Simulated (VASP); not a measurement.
# CdSe (F-43m) in VASP: settings compared, part 2 of 2

VASP 6.6.1. Earlier steps stand in the parts before.

### Step 5. Single point, r2SCAN, non-collinear spin, zero start, spin-orbit coupling (strain -1.0%)

Input file POSCAR:

```
CdSe
1.0
    0.0000000000      3.0371031557      3.0371031557
    3.0371031557      0.0000000000      3.0371031557
    3.0371031557      3.0371031557      0.0000000000
Cd Se
1 1
Direct
    0.0000000000      0.0000000000      0.0000000000
    0.2500000000      0.2500000000      0.2500000000
```

Input file INCAR.step1:

```
PREC     = Accurate       # precision mode
ENCUT    = 520            # plane-wave cutoff, eV
ISMEAR   = -1             # smearing method
SIGMA    = 0.02           # smearing width, eV
LREAL    = False          # projectors in reciprocal space
LASPH    = True           # aspherical terms in the spheres
NELM     = 150            # most SCF steps
MAGMOM   = 0 0 0 0 0 0    # initial moments
LSORBIT  = True           # spin-orbit coupling
GGA_COMPAT= False        
NBANDS   = 30             # bands
GGA      = PE             # functional
ALGO     = Normal         # electronic algorithm
EDIFF    = 1E-4           # SCF threshold, eV
LWAVE    = True           # write WAVECAR
LCHARG   = False          # write CHGCAR
```

Input file INCAR.step2:

```
PREC     = Accurate       # precision mode
ENCUT    = 520            # plane-wave cutoff, eV
EDIFF    = 1E-7           # SCF threshold, eV
ISMEAR   = -1             # smearing method
SIGMA    = 0.02           # smearing width, eV
LREAL    = False          # projectors in reciprocal space
LASPH    = True           # aspherical terms in the spheres
NELM     = 150            # most SCF steps
ALGO     = Normal         # electronic algorithm
ISIF     = 2              # what is computed and relaxed
LWAVE    = False          # write WAVECAR
LCHARG   = False          # write CHGCAR
MAGMOM   = 0 0 0 0 0 0    # initial moments
LORBIT   = 11             # projections on sites
LSORBIT  = True           # spin-orbit coupling
GGA_COMPAT= False        
LORBMOM  = True         
METAGGA  = R2SCAN         # meta-GGA
LMIXTAU  = True         
NBANDS   = 30             # bands
ISTART   = 1
```

Input file KPOINTS:

```
Automatic mesh
0
Gamma
  8 8 8
```

Potentials or basis: VASP PAW PBE potentials, release 64 (Cd, Se).

The run is started by

```bash
$ cat potpaw_PBE.64/Cd/POTCAR potpaw_PBE.64/Se/POTCAR > POTCAR
$ cp INCAR.step1 INCAR
$ mpirun -np 1 vasp_ncl > vasp.out
$ cp INCAR.step2 INCAR
$ mpirun -np 1 vasp_ncl > vasp.out
```

OUTCAR:

```text
PREC = Accurate
   ENCUT = 520
   EDIFF = 1E-7
   ISMEAR = -1
   LREAL = False
   LASPH = True
   NELM = 150
   ISIF = 2
   LORBIT = 11
   LSORBIT = True
   METAGGA = R2SCAN
   ISTART = 1

 ion  position               nearest neighbor table
   1  0.000  0.000  0.000-   2 2.63   2 2.63   2 2.63   2 2.63
   2  0.250  0.250  0.250-   1 2.63   1 2.63   1 2.63   1 2.63

  LATTYP: Found a face centered cubic cell.
 ALAT       =     6.0742063114

  Lattice vectors:

 A1 = (   0.0000000000,   3.0371031557,   3.0371031557)
 A2 = (   3.0371031557,   0.0000000000,   3.0371031557)
 A3 = (   3.0371031557,   3.0371031557,   0.0000000000)

Analysis of symmetry for initial positions (statically):
=====================================================================
 Subroutine PRICEL returns:
 Original cell was already a primitive cell.

 Routine SETGRP: Setting up the symmetry group for a
 face centered cubic supercell.

 Subroutine GETGRP returns: Found 24 space group operations
 (whereof 24 operations were pure point group operations)
 out of a pool of 48 trial point group operations.

The static configuration has the point symmetry T_d .

Analysis of symmetry for dynamics (positions and initial velocities):
=====================================================================
 Subroutine PRICEL returns:
 Original cell was already a primitive cell.

 Routine SETGRP: Setting up the symmetry group for a
 face centered cubic supercell.

 Subroutine GETGRP returns: Found 24 space group operations
 (whereof 24 operations were pure point group operations)
 out of a pool of 48 trial point group operations.

The dynamic configuration has the point symmetry T_d .

Analysis of structural, dynamic, and magnetic symmetry:
=====================================================================
 Subroutine PRICEL returns:
 Original cell was already a primitive cell.

 Routine SETGRP: Setting up the symmetry group for a
 face centered cubic supercell.

 Subroutine GETGRP returns: Found 24 space group operations
 (whereof 24 operations were pure point group operations)
 out of a pool of 48 trial point group operations.

The overall configuration has the point symmetry T_d .

 Subroutine INISYM returns: Found 24 space group operations
 (whereof 24 operations are pure point group operations),
 and found     1 'primitive' translations

----------------------------------------------------------------------------------------

                                     Primitive cell

  volume of cell :      56.0285

  direct lattice vectors                    reciprocal lattice vectors
     0.000000000  3.037103156  3.037103156    -0.164630562  0.164630562  0.164630562
     3.037103156  0.000000000  3.037103156     0.164630562 -0.164630562  0.164630562
     3.037103156  3.037103156  0.000000000     0.164630562  0.164630562 -0.164630562

  length of vectors
     4.295112473  4.295112473  4.295112473     0.285148498  0.285148498  0.285148498

  position of ions in fractional coordinates (direct lattice)
[... 930 lines left out ...]
  FORCE on cell =-STRESS in cart. coord.  units (eV):
  Direction    XX          YY          ZZ          XY          YZ          ZX
  --------------------------------------------------------------------------------------
  -------------------------------------------------------------------------------------
  Total        0.6514008      0.6514008      0.6514008      0.0000000      0.0000000     -0.0000000
  in kB       18.6273138     18.6273138     18.6273138      0.0000000      0.0000000     -0.0000000
  external PRESSURE =      18.6273138 kB  Pullay stress =       0.0000000 kB

 VOLUME and BASIS-vectors are now :
 -----------------------------------------------------------------------------
  energy-cutoff  :      520.00
  volume of cell :       56.03
      direct lattice vectors                 reciprocal lattice vectors
     0.000000000  3.037103156  3.037103156    -0.164630562  0.164630562  0.164630562
     3.037103156  0.000000000  3.037103156     0.164630562 -0.164630562  0.164630562
     3.037103156  3.037103156  0.000000000     0.164630562  0.164630562 -0.164630562

 POSITION                                       TOTAL-FORCE (eV/Angst)
 -----------------------------------------------------------------------------------
      0.00000      0.00000      0.00000         0.000000     -0.000000      0.000000
      1.51855      1.51855      1.51855        -0.000000      0.000000     -0.000000
 -----------------------------------------------------------------------------------
    total drift:                                0.000000      0.000000      0.000000

  FREE ENERGIE OF THE ION-ELECTRON SYSTEM (eV)
  ---------------------------------------------------
  free  energy   TOTEN  =       -35.9511440586 eV

  energy  without entropy=      -35.9511440586  energy(sigma->0) =      -35.95114406

 orbital moment (x)

 # of ion     p       d       tot
 ----------------------------------------
  1        -0.000  -0.000  -0.000
  2         0.000  -0.000  -0.000
 ----------------------------------------
           -0.000  -0.000  -0.000

 orbital moment (y)

 # of ion     p       d       tot
 ----------------------------------------
  1         0.000  -0.000  -0.000
  2         0.000   0.000   0.000
 ----------------------------------------
            0.000  -0.000  -0.000

 orbital moment (z)

 # of ion     p       d       tot
 ----------------------------------------
  1         0.000   0.000   0.000
  2         0.000   0.000   0.000
 ----------------------------------------
            0.000   0.000   0.000

 Spin-Orbit-Coupling matrix elements

 Ion:    1  E_soc:     -0.0557031
 l=   1
     0.0000000    -0.0024947    -0.0024947
    -0.0024947     0.0000000    -0.0024947
    -0.0024947    -0.0024947     0.0000000
 l=   2
     0.0000000    -0.0013857     0.0000000    -0.0013857    -0.0054035
    -0.0013857     0.0000000    -0.0040526    -0.0013857    -0.0013509
     0.0000000    -0.0040526     0.0000000    -0.0040526     0.0000000
    -0.0013857    -0.0013857    -0.0040526     0.0000000    -0.0013509
    -0.0054035    -0.0013509     0.0000000    -0.0013509     0.0000000
 l=   3
     0.0000000     0.0000000     0.0000000     0.0000000     0.0000000     0.0000000     0.0000000
     0.0000000     0.0000000     0.0000000     0.0000000     0.0000000     0.0000000     0.0000000
     0.0000000     0.0000000     0.0000000     0.0000000     0.0000000     0.0000000     0.0000000
     0.0000000     0.0000000     0.0000000     0.0000000     0.0000000     0.0000000     0.0000000
     0.0000000     0.0000000     0.0000000     0.0000000     0.0000000     0.0000000     0.0000000
     0.0000000     0.0000000     0.0000000     0.0000000     0.0000000     0.0000000     0.0000000
     0.0000000     0.0000000     0.0000000     0.0000000     0.0000000     0.0000000     0.0000000

 Ion:    2  E_soc:     -0.0372021
 l=   1
     0.0000000    -0.0061929    -0.0061929
    -0.0061929     0.0000000    -0.0061929
    -0.0061929    -0.0061929     0.0000000
 l=   2
     0.0000000    -0.0000035     0.0000000    -0.0000035    -0.0000040
    -0.0000035     0.0000000    -0.0000030    -0.0000035    -0.0000010
     0.0000000    -0.0000030     0.0000000    -0.0000030     0.0000000
    -0.0000035    -0.0000035    -0.0000030     0.0000000    -0.0000010
    -0.0000040    -0.0000010     0.0000000    -0.0000010     0.0000000
 l=   3
     0.0000000     0.0000000     0.0000000     0.0000000     0.0000000     0.0000000     0.0000000
     0.0000000     0.0000000     0.0000000     0.0000000     0.0000000     0.0000000     0.0000000
     0.0000000     0.0000000     0.0000000     0.0000000     0.0000000     0.0000000     0.0000000
     0.0000000     0.0000000     0.0000000     0.0000000     0.0000000     0.0000000     0.0000000
     0.0000000     0.0000000     0.0000000     0.0000000     0.0000000     0.0000000     0.0000000
     0.0000000     0.0000000     0.0000000     0.0000000     0.0000000     0.0000000     0.0000000
     0.0000000     0.0000000     0.0000000     0.0000000     0.0000000     0.0000000     0.0000000

 total charge

# of ion       s       p       d       tot
------------------------------------------
    1        0.424   0.311   9.572  10.307
    2        1.438   2.455   0.022   3.915
--------------------------------------------------
tot          1.862   2.766   9.594  14.222

 magnetization (x)

# of ion       s       p       d       tot
------------------------------------------
    1        0.000   0.000   0.000   0.000
    2       -0.000  -0.000  -0.000  -0.000
--------------------------------------------------
tot         -0.000   0.000   0.000  -0.000

 magnetization (y)

# of ion       s       p       d       tot
------------------------------------------
    1        0.000   0.000   0.000   0.000
    2        0.000   0.000   0.000   0.000
--------------------------------------------------
tot          0.000   0.000   0.000   0.000

 magnetization (z)

# of ion       s       p       d       tot
------------------------------------------
    1        0.000  -0.000   0.000  -0.000
    2        0.000   0.000   0.000   0.000
--------------------------------------------------
tot          0.000  -0.000   0.000   0.000
```

Wall time 8.5 min (1 thread of Intel Xeon Platinum 8259CL at 2.50GHz (Skylake/Cascade Lake), shared host); peak memory 0.42 GiB.

Results:

| Property | Result |
| --- | --- |
| Free energy | -35.9511 eV |
| Pressure | 1.9 GPa |
| Net moment | 0.00 μB per cell |
| Valence electrons inside the program's atomic spheres | Cd 10.31; Se 3.92 |

Moments on the atoms (μB; x, y, z):
```
Cd  0.00 0.00 0.00
Se  0.00 0.00 0.00
```

Caveat: the cell differs from its parent crystal (strain -1.0%); the structure was generated, so it needn't be the stable form of CdSe; the PAW data sets were made with another functional, which shifts forces and pressure a little.

### Step 6. Single point, HSE06 (strain +1.0%)

Input file POSCAR:

```
CdSe
1.0
    0.0000000000      3.0984587751      3.0984587751
    3.0984587751      0.0000000000      3.0984587751
    3.0984587751      3.0984587751      0.0000000000
Cd Se
1 1
Direct
    0.0000000000      0.0000000000      0.0000000000
    0.2500000000      0.2500000000      0.2500000000
```

Input file INCAR.step1:

```
PREC = Accurate
ENCUT = 520
EDIFF = 1E-5
ISMEAR = 0
SIGMA = 0.01
LREAL = F
LASPH = T
NELM = 60
ALGO = Normal
ISIF = 2
LWAVE = T
GGA = PE
NBANDS = 16
```

Input file INCAR.step2:

```
PREC = Accurate
ENCUT = 520
EDIFF = 1E-7
ISMEAR = 0
SIGMA = 0.01
LREAL = F
LASPH = T
NELM = 60
ALGO = Normal
ISIF = 2
LWAVE = F
LCHARG = T
GGA = PE
LHFCALC = T
HFSCREEN = 0.2079
PRECFOCK = Normal
LELF = T
LVHAR = T
ISTART = 1
NBANDS = 16
```

Input file KPOINTS:

```
Automatic mesh
0
Gamma
  6 6 6
```

Potentials or basis: VASP PAW PBE potentials, release 64 (Cd, Se).

The run is started by

```bash
$ cat potpaw_PBE.64/Cd/POTCAR potpaw_PBE.64/Se/POTCAR > POTCAR
$ cp INCAR.step1 INCAR
$ mpirun -np 1 vasp_std > vasp.out
$ cp INCAR.step2 INCAR
$ mpirun -np 1 vasp_std > vasp.out
```

It took 71 min on 1 thread of Intel Xeon Platinum 8559C (Emerald Rapids), shared host; peak memory 0.34 GiB.

The run converged. Its results:

| Quantity | Value |
| --- | --- |
| Free energy | -6.8430 eV |
| Pressure | -1.1 GPa |
| Band gap on the k mesh | 1.41 eV |

Levels at points of the mesh, in eV from the valence-band top:
```csv
k point,band 5,band 6,band 7,band 8,band 9,band 10,band 11,band 12,band 13,band 14
"(0.00, 0.00, 0.00)",-8.66,-8.66,0.00,0.00,0.00,1.41,6.96,6.96,6.96,10.75
"(0.50, 0.00, 0.00)",-8.65,-8.37,-4.33,-0.72,-0.72,3.29,7.44,7.44,8.32,11.00
"(0.50, 0.50, 0.00)",-8.62,-8.30,-4.07,-1.79,-1.79,4.04,4.68,10.03,11.24,11.24
```

Caveat: the cell differs from its parent crystal (strain +1.0%); the structure was generated, so it needn't be the stable form of CdSe; the PAW data sets were made with another functional, which shifts forces and pressure a little.

### Step 7. Summary

```csv
level,spin,cell,k mesh,smearing,grid for exact exchange (PRECFOCK),share of exact exchange,screening parameter,pressure (GPa),moment (μB)
r2SCAN,"non-collinear, zero start, SOC","a = 4.165 Å, angles 60.0°, 2 atoms",8 × 8 × 8,fermi-dirac 0.02 eV,-,-,-,8.7,0.00
r2SCAN,"non-collinear, zero start, SOC","a = 4.208 Å, angles 60.0°, 2 atoms",8 × 8 × 8,fermi-dirac 0.02 eV,-,-,-,6.1,0.00
r2SCAN,"non-collinear, zero start, SOC","a = 4.252 Å, angles 60.0°, 2 atoms",8 × 8 × 8,fermi-dirac 0.02 eV,-,-,-,3.8,0.00
r2SCAN,"non-collinear, zero start, SOC","a = 4.295 Å, angles 60.0°, 2 atoms",8 × 8 × 8,fermi-dirac 0.02 eV,-,-,-,1.9,0.00
HSE06,off,"a = 4.382 Å, angles 60.0°, 2 atoms",6 × 6 × 6,gaussian 0.01 eV,Normal,0.25,0.2079 1/Å,-1.1,-
```

Alike in all rows: task single point; potentials or basis VASP PAW PBE potentials, release 64 (Cd, Se); cutoff (eV) 520.

Caveats: the structure was generated, so it needn't be the stable form of CdSe; the PAW data sets were made with another functional, which shifts forces and pressure a little; the cell stands under pressure (at least some runs).

Absolute energies hang on the potentials; compare differences alone.
